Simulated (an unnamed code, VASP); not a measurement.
Si in VASP and in the unnamed code

File INCAR:

```
ALGO = Normal ; EDIFF = 1E-6
ENCUT = 520 ; ISIF = 2
ISMEAR = 0 ; LASPH = True
LCHARG = False ; LREAL = False
LWAVE = False ; NBANDS = 26
NELM = 100 ; PREC = Accurate
SIGMA = 0.15
```

KPOINTS

```
k-points
0
Gamma
  8 8 8
```

Contents of POSCAR:

```
Si
1.0
   -3.3822053796      3.3822053796      3.2836945433
    3.3822053796     -3.3822053796      3.2836945433
    3.3822053796      3.3822053796     -3.2836945433
Si
8
Direct
    0.2044837085      0.2044837085      0.2044837085
    0.5000000000      0.0000000000      0.2955162915
    0.2955162915      0.5000000000      0.0000000000
    0.0000000000      0.2955162915      0.5000000000
    0.7955162915      0.7955162915      0.7955162915
    0.5000000000      0.0000000000      0.7044837085
    0.7044837085      0.5000000000      0.0000000000
    0.0000000000      0.7044837085      0.5000000000
```

Input for the unnamed code:

```yaml
crystal:
  lattice:
    - [-3.3822053796, 3.3822053796, 3.2836945433]
    - [3.3822053796, -3.3822053796, 3.2836945433]
    - [3.3822053796, 3.3822053796, -3.2836945433]
  atoms:
    - { symbol: Si, position: [0.2044837085, 0.2044837085, 0.2044837085] }
    - { symbol: Si, position: [0.5, 0.0, 0.2955162915] }
    - { symbol: Si, position: [0.2955162915, 0.5, 0.0] }
    - { symbol: Si, position: [0.0, 0.2955162915, 0.5] }
    - { symbol: Si, position: [0.7955162915, 0.7955162915, 0.7955162915] }
    - { symbol: Si, position: [0.5, 0.0, 0.7044837085] }
    - { symbol: Si, position: [0.7044837085, 0.5, 0.0] }
    - { symbol: Si, position: [0.0, 0.7044837085, 0.5] }
basis:
  ecutwfc: 420
kpoints:
  mp_grid: { grid: [8, 8, 8] }
hamiltonian:
  xc: lda
scf:
  occupations: { method: gaussian, width: 0.15 }
output:
  forces: true
  stress: true
  eigenvalues: true
```

Change from the starting cell: strain +0.030 along x and y, +0.000 along z, atoms carried along.

Alike in both runs: task single point; functional LDA; k mesh 8 × 8 × 8; occupations gaussian, width 0.15 eV; no spin polarisation.

|  | VASP | unnamed code |
| --- | --- | --- |
| version | VASP 6.6.1 | unnamed code |
| potentials or method | VASP PAW LDA potentials, release 64 (Si) | scalar-relativistic, plane waves, PAW |
| plane-wave cutoff (eV) | 520 | 420 |
| valence electrons in the cell | 32 | 32 |

The unnamed code gave:

```
gap on the k mesh at the Fermi level (eV)                     : none
pressure (GPa)                                                : -5.4
traceless stress, the component that is largest in VASP (GPa) : 2.65
rms of the force components (eV/Å)                            : 0.159
```

Task: What did VASP give for the same quantities?

Result: gap on the k mesh at the Fermi level (eV): none; pressure (GPa): -5.4; traceless stress, the component that is largest in VASP (GPa): 2.66; rms of the force components (eV/Å): 0.157.

LDA's correlation is that of Perdew and Zunger in VASP and of Perdew and Wang (1992) in the unnamed code. Atom by atom the forces differ by 0.004 eV/Å (rms over components). A gap of «none» marks a metal or a gap that the smearing closes.

Run times:

- unnamed code: 24 s of wall time on 2 threads of an AMD EPYC (Zen 3), started by `dft run input.yaml --threads 2 --pin off --max-ram 5120MiB --backend cpu --events-out ev --progress --plain --runs-dir out`.

Each time is that of a single run on a host shared with other jobs, which can slow it. A run may also have computed things that aren't shown. The unnamed code was a development build. These times show the scale of the cost.
